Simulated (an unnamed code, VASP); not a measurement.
## CdMo: VASP beside the unnamed code

The input INCAR:

```
SYSTEM = CdMo
  ALGO = Normal
  EDIFF = 1E-6
  ENCUT = 520
  GGA = PE
  ISIF = 2
  ISMEAR = 0
  LASPH = .TRUE.
  LCHARG = .FALSE.
  LREAL = .FALSE.
  LWAVE = .FALSE.
  NBANDS = 20
  NELM = 60
  PREC = Accurate
  SIGMA = 0.1
```

KPOINTS

```
k-points
0
G
  6 6 4
  0 0 0
```

The input POSCAR:

```
CdMo
1.0
    3.1349794584      0.0000000000      0.0000000000
    0.0000000000      3.1349794584      0.0000000000
    0.0000000000      0.0000000000      4.1090623616
Cd Mo
1 1
Direct
    0.5000000000      0.5000000000      0.5000000000
    0.0000000000      0.0000000000      0.0000000000
```

Input for the unnamed code:

```yaml
crystal:
  lattice:
    - [3.1349794584, 0.0, 0.0]
    - [0.0, 3.1349794584, 0.0]
    - [0.0, 0.0, 4.1090623616]
  atoms:
    - { symbol: Cd, position: [0.5, 0.5, 0.5] }
    - { symbol: Mo, position: [0.0, 0.0, 0.0] }
basis:
  ecutwfc: 420
kpoints:
  mp_grid: { grid: [6, 6, 4] }
hamiltonian:
  xc: pbe
scf:
  occupations: { method: gaussian, width: 0.1 }
  lower_state_search: "off"
output:
  forces: true
  stress: true
  eigenvalues: true
```

Alike in both runs: task single point; functional PBE; k mesh 6 × 6 × 4; occupations gaussian, width 0.1 eV; no spin polarisation.

```csv
,VASP,unnamed code
version,VASP 6.6.1,unnamed code
potentials or method,"VASP PAW PBE potentials, release 64 (Cd, Mo_sv)","scalar-relativistic, plane waves, PAW"
plane-wave cutoff (eV),520,420
valence electrons in the cell,26,34
```

The unnamed code gave:

* gap on the k mesh at the Fermi level (eV): none
* pressure (GPa): -13.9
* traceless stress, the component that is largest in VASP (GPa): 7.52

Task: Estimate VASP's values.

Result: gap on the k mesh at the Fermi level (eV): none; pressure (GPa): -13.5; traceless stress, the component that is largest in VASP (GPa): 7.60.

A gap of «none» marks a metal or a gap that the smearing closes. VASP's potentials hold 26 valence electrons a cell and the unnamed code's 34, so a difference there can come from the potentials and not from the codes.

The k mesh is coarse, so the values compare programs but aren't converged.

Run times:

- unnamed code: 1.6 s of wall time on 1 thread of an Arm Neoverse V1, started by `dft run input.yaml --threads 1 --pin off --max-ram 2560MiB --backend cpu --events-out ev --progress --plain --runs-dir out`.

Each run was timed once on a shared host, so it is rough. A time includes anything else that the run computed. The unnamed code was a development build. These times show the scale of the cost.
